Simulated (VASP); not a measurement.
# Te2Mo in VASP: further runs, part 3 of 3

VASP 6.6.1.

## (5) Single point, r2SCAN (strain -1.0%)

Contents of POSCAR:

```
Te2Mo
1.0
    3.5257475478      0.0000000000      0.0000000000
   -1.7628737739      3.0533869437      0.0000000000
    0.0000000000      0.0000000000     31.5341825584
Mo Te
1 2
Direct
    0.3333333333      0.6666666667      0.2854045759
    0.6666666667      0.3333333333      0.3425439551
    0.6666666667      0.3333333333      0.2282651968
```

Contents of INCAR.step1:

```
PREC = Accurate
ENCUT = 520
ISMEAR = 0
SIGMA = 0.01
LREAL = False
LASPH = True
NELM = 80
LDIPOL = True
IDIPOL = 3
DIPOL = 0.5 0.5 0.285
NBANDS = 20
GGA = PE
ALGO = Normal
EDIFF = 1E-4
LWAVE = True
LCHARG = False
```

Contents of INCAR.step2:

```
PREC = Accurate
ENCUT = 520
EDIFF = 1E-6
ISMEAR = 0
SIGMA = 0.01
LREAL = False
LASPH = True
NELM = 80
ALGO = Normal
ISIF = 2
LWAVE = False
LCHARG = False
LDIPOL = True
IDIPOL = 3
DIPOL = 0.5 0.5 0.285
METAGGA = R2SCAN
LMIXTAU = True
NBANDS = 20
ISTART = 1
```

Contents of KPOINTS:

```
Automatic mesh
0
Gamma
  12 12 1
```

Potentials or basis: VASP PAW PBE potentials, release 64 (Mo_sv, Te).

Started as:

```
$ cat potpaw_PBE.64/Mo_sv/POTCAR potpaw_PBE.64/Te/POTCAR > POTCAR
$ cp INCAR.step1 INCAR
$ mpirun -np 1 vasp_std > vasp.out
$ cp INCAR.step2 INCAR
$ mpirun -np 1 vasp_std > vasp.out
```

OUTCAR:

```text
PREC = Accurate
   ENCUT = 520
   EDIFF = 1E-6
   ISMEAR = 0
   LREAL = False
   LASPH = True
   NELM = 80
   ISIF = 2
   METAGGA = R2SCAN
   ISTART = 1

 ion  position               nearest neighbor table
   1  0.333  0.667  0.285-   3 2.72   3 2.72   3 2.72   2 2.72   2 2.72   2 2.72
   2  0.667  0.333  0.343-   1 2.72   1 2.72   1 2.72   3 3.60
   3  0.667  0.333  0.228-   1 2.72   1 2.72   1 2.72   2 3.60

  LATTYP: Found a hexagonal cell.
 ALAT       =     3.5257475478
 C/A-ratio  =     8.9439706419

  Lattice vectors:

 A1 = (   3.5257475478,   0.0000000000,   0.0000000000)
 A2 = (  -1.7628737739,   3.0533869437,   0.0000000000)
 A3 = (   0.0000000000,   0.0000000000,  31.5341825584)

Analysis of symmetry for initial positions (statically):
=====================================================================
 Subroutine PRICEL returns:
 Original cell was already a primitive cell.

 Routine SETGRP: Setting up the symmetry group for a
 hexagonal supercell.

 Subroutine GETGRP returns: Found 12 space group operations
 (whereof  6 operations were pure point group operations)
 out of a pool of 24 trial point group operations.

The static configuration has the point symmetry C_3v.
 The point group associated with its full space group is D_3h.

Analysis of symmetry for dynamics (positions and initial velocities):
=====================================================================
 Subroutine PRICEL returns:
 Original cell was already a primitive cell.

 Routine SETGRP: Setting up the symmetry group for a
 hexagonal supercell.

 Subroutine GETGRP returns: Found 12 space group operations
 (whereof  6 operations were pure point group operations)
 out of a pool of 24 trial point group operations.

The dynamic configuration has the point symmetry C_3v.
 The point group associated with its full space group is D_3h.

 Subroutine INISYM returns: Found 12 space group operations
 (whereof  6 operations are pure point group operations),
 and found     1 'primitive' translations

[... 115 lines left out ...]
   METAGGA = R2SCAN    functional components
   LHFCALC =     F    Hartree Fock is set to
   AEXX    =    0.0000 exact exchange contribution
   IVDW    =     0    specifies the selected vdW correction
   LEPSILON=     F    determine dielectric tensor
   LRPA    =     F    only Hartree local field effects (RPA)
 non-spin polarized calculation
 Gauss-broadening in eV      SIGMA  =   0.01
  energy-cutoff  :      520.00
  volume of cell :      339.48
 maximum number of plane-waves:      9237
 NGX is ok and might be reduce to    28
   NGX = 13   NGY = 13   NGZ =117

 dipolmoment           0.000000      0.000000      0.000002 electrons x Angstroem

 number of electron      26.0000001 magnetization

 dipolmoment           0.000000      0.000000     -0.000001 electrons x Angstroem

 Free energy of the ion-electron system (eV)
  ---------------------------------------------------
  ext. energy  EPLUGINS =         0.00000000
  ---------------------------------------------------
  free energy    TOTEN  =       -77.76283615 eV

  energy without entropy =      -77.76283615  energy(sigma->0) =      -77.76283615

 E-fermi :  -2.0877     XC(G=0):  -2.6966

 val. band max:       -2.1655891684   @ k =   0.3333   0.3333   0.0000
 cond. band min:      -0.9555444349   @ k =   0.3333   0.3333   0.0000
 fundamental gap:      1.2100447335
 Fermi energy:        -2.0877230769

 k-point     1 :       0.0000    0.0000    0.0000
  band No.  band energies     occupation
      1     -64.7886      2.00000
      2     -38.2297      2.00000
      3     -38.1092      2.00000
      4     -38.1092      2.00000
      5     -15.3842      2.00000
      6     -14.3473      2.00000
[... 426 lines left out ...]
     19       3.3876      0.00000
     20       5.6948      0.00000

------------------------ aborting loop because EDIFF is reached ----------------------------------------

 vacuum level on the upper side and lower side of the slab       (xc-potential included)        -0.027        -0.027

  FORCE on cell =-STRESS in cart. coord.  units (eV):
  Direction    XX          YY          ZZ          XY          YZ          ZX
  --------------------------------------------------------------------------------------
  -------------------------------------------------------------------------------------
  Total        0.8024880      0.8024880      0.0917910      0.0000000      0.0000000      0.0000000
  in kB        3.7873415      3.7873415      0.4332078      0.0000000      0.0000000      0.0000000
  external PRESSURE =       2.6692969 kB  Pullay stress =       0.0000000 kB

 VOLUME and BASIS-vectors are now :
 -----------------------------------------------------------------------------
  energy-cutoff  :      520.00
  volume of cell :      339.48
      direct lattice vectors                 reciprocal lattice vectors
     3.525747548  0.000000000  0.000000000     0.283627794  0.163752583  0.000000000
    -1.762873774  3.053386944  0.000000000     0.000000000  0.327505167  0.000000000
     0.000000000  0.000000000 31.534182558     0.000000000  0.000000000  0.031711620

 POSITION                                       TOTAL-FORCE (eV/Angst)
 -----------------------------------------------------------------------------------
     -0.00000      2.03559      9.00000         0.000000     -0.000000      0.000000
      1.76287      1.01780     10.80184        -0.000000      0.000000      0.027616
      1.76287      1.01780      7.19816         0.000000      0.000000     -0.027616
 -----------------------------------------------------------------------------------
    total drift:                                0.000001     -0.000000     -0.000006

  FREE ENERGIE OF THE ION-ELECTRON SYSTEM (eV)
  ---------------------------------------------------
  free  energy   TOTEN  =       -77.7628361509 eV

  energy  without entropy=      -77.7628361509  energy(sigma->0) =      -77.76283615

 vacuum level on the upper side and lower side of the slab         2.832         2.832
```

OSZICAR.step1:

```text
N       E                     dE             d eps       ncg     rms          rms(c)
DAV:   1     0.129998305016E+03    0.13000E+03   -0.12041E+04  1064   0.940E+02
DAV:   2    -0.756515279857E+01   -0.13756E+03   -0.13416E+03  1112   0.183E+02
DAV:   3    -0.184681376821E+02   -0.10903E+02   -0.10789E+02  1100   0.452E+01
DAV:   4    -0.186757271057E+02   -0.20759E+00   -0.20715E+00  1068   0.642E+00
DAV:   5    -0.186780147971E+02   -0.22877E-02   -0.22875E-02  1056   0.763E-01    0.151E+01
DAV:   6    -0.182900941089E+02    0.38792E+00   -0.43738E+00   800   0.115E+01    0.617E+00
DAV:   7    -0.182963856805E+02   -0.62916E-02   -0.46432E+00   828   0.986E+00    0.461E+00
DAV:   8    -0.180185809027E+02    0.27780E+00   -0.13328E+00   824   0.573E+00    0.133E+00
DAV:   9    -0.180216114901E+02   -0.30306E-02   -0.99190E-02   960   0.165E+00    0.852E-01
DAV:  10    -0.180153708112E+02    0.62407E-02   -0.27656E-02   880   0.928E-01    0.218E-01
DAV:  11    -0.180150620538E+02    0.30876E-03   -0.11700E-03   996   0.193E-01    0.859E-02
DAV:  12    -0.180151234061E+02   -0.61352E-04   -0.23815E-04   660   0.733E-02
   1 F= -.18015123E+02 E0= -.18015123E+02  d E =-.474686E-44
```

Wall time 23 min (1 thread of AMD EPYC 7R13, shared host); peak memory 0.54 GiB.

What came out:

| Item | Value |
| --- | --- |
| Free energy | -77.7628 eV |
| Largest force | 0.028 eV/Å |
| Band gap on the k mesh | 1.21 eV |

Forces in eV/Å, atoms in the order of the input:
```
Mo   0.000  0.000  0.000
Te   0.000  0.000  0.028
Te   0.000  0.000 -0.028
```

Levels at points of the mesh, in eV from the valence-band top:
```
           k point  band 9  band 10  band 11  band 12  band 13  band 14  band 15  band 16  band 17  band 18
(0.00, 0.00, 0.00)   -1.78    -1.78    -0.97    -0.97    -0.51     3.27     3.27     3.58     3.58     4.74
(0.50, 0.00, 0.00)   -3.55    -2.48    -1.80    -0.80    -0.38     1.54     1.90     3.57     3.89     4.30
```

Caveat: the cell differs from its parent crystal (strain -1.0%); the PAW data sets were made with another functional, which shifts forces and pressure a little; spin-orbit coupling is left out, which moves the levels of the heavy elements.

## (6) Single point, r2SCAN

This run uses another cell than the first one.

Contents of POSCAR:

```
Te2Mo
1.0
    3.5613611594      0.0000000000      0.0000000000
   -1.7806805797      3.0842292361      0.0000000000
    0.0000000000      0.0000000000     31.5341825584
Mo Te
1 2
Direct
    0.3333333333      0.6666666667      0.2854045759
    0.6666666667      0.3333333333      0.3421377291
    0.6666666667      0.3333333333      0.2286714228
```

Contents of INCAR.step1:

```
PREC = Accurate ; ENCUT = 520
ISMEAR = 0 ; SIGMA = 0.01
LREAL = False ; LASPH = True
NELM = 60 ; LDIPOL = True
IDIPOL = 3 ; DIPOL = 0.5 0.5 0.285
NBANDS = 20 ; GGA = PE
ALGO = Normal ; EDIFF = 1E-4
LWAVE = True ; LCHARG = False
```

Contents of INCAR.step2:

```
PREC = Accurate ; ENCUT = 520
EDIFF = 1E-6 ; ISMEAR = 0
SIGMA = 0.01 ; LREAL = False
LASPH = True ; NELM = 60
ALGO = Normal ; ISIF = 2
LWAVE = False ; LCHARG = False
LDIPOL = True ; IDIPOL = 3
DIPOL = 0.5 0.5 0.285 ; METAGGA = R2SCAN
LMIXTAU = True ; NBANDS = 20
ISTART = 1
```

Contents of KPOINTS:

```
regular mesh
0
Gamma
  12 12 1
```

Potentials or basis: VASP PAW PBE potentials, release 64 (Mo_sv, Te).

Started as:

```
$ cat potpaw_PBE.64/Mo_sv/POTCAR potpaw_PBE.64/Te/POTCAR > POTCAR
$ cp INCAR.step1 INCAR
$ mpirun -np 1 vasp_std > vasp.out
$ cp INCAR.step2 INCAR
$ mpirun -np 1 vasp_std > vasp.out
```

Run time: 31 min. Hardware: 1 thread of AMD EPYC 7R13, shared host; peak memory 0.54 GiB.

Results (log left out):

```yaml
Free_energy: -77.7708 eV
Largest_force: 0.026 eV/Å
Band_gap_on_the_k_mesh: 1.12 eV
```

Forces on the atoms (eV/Å):
```
Mo   0.000  0.000  0.000
Te   0.000  0.000  0.026
Te   0.000  0.000 -0.026
```

Levels at points of the mesh, in eV from the valence-band top:
| k point | band 10 | band 11 | band 12 | band 13 | band 14 | band 15 | band 16 | band 17 |
| --- | --- | --- | --- | --- | --- | --- | --- | --- |
| (0.00, 0.00, 0.00) | -1.75 | -1.02 | -1.02 | -0.40 | 3.17 | 3.17 | 3.48 | 3.48 |
| (0.50, 0.00, 0.00) | -2.49 | -1.70 | -0.75 | -0.47 | 1.46 | 1.85 | 3.55 | 3.86 |

Caveat: the PAW data sets were made with another functional, which shifts forces and pressure a little; spin-orbit coupling is left out, which moves the levels of the heavy elements.

## (7) Overview

```tsv
cell	gap on the mesh (eV)	largest force (eV/Å)
a = 3.419, b = 3.419, c = 31.534 Å, angles 90.0, 90.0, 120.0°, 3 atoms, atomic positions A	1.30	0.03
a = 3.455, b = 3.455, c = 31.534 Å, angles 90.0, 90.0, 120.0°, 3 atoms, atomic positions B	1.34	0.03
a = 3.490, b = 3.490, c = 31.534 Å, angles 90.0, 90.0, 120.0°, 3 atoms, atomic positions C	1.30	0.03
a = 3.526, b = 3.526, c = 31.534 Å, angles 90.0, 90.0, 120.0°, 3 atoms, atomic positions D	1.21	0.03
a = 3.561, b = 3.561, c = 31.534 Å, angles 90.0, 90.0, 120.0°, 3 atoms, atomic positions E	1.12	0.03
```

Alike in all rows: task single point; level r2SCAN; potentials or basis VASP PAW PBE potentials, release 64 (Mo_sv, Te); no spin polarisation; k mesh 12 × 12 × 1; cutoff (eV) 520; smearing gaussian 0.01 eV.

Caveats: the PAW data sets were made with another functional, which shifts forces and pressure a little; spin-orbit coupling is left out, which moves the levels of the heavy elements.

Total energies depend on the potentials used, so only differences within one code and one set of settings carry meaning.
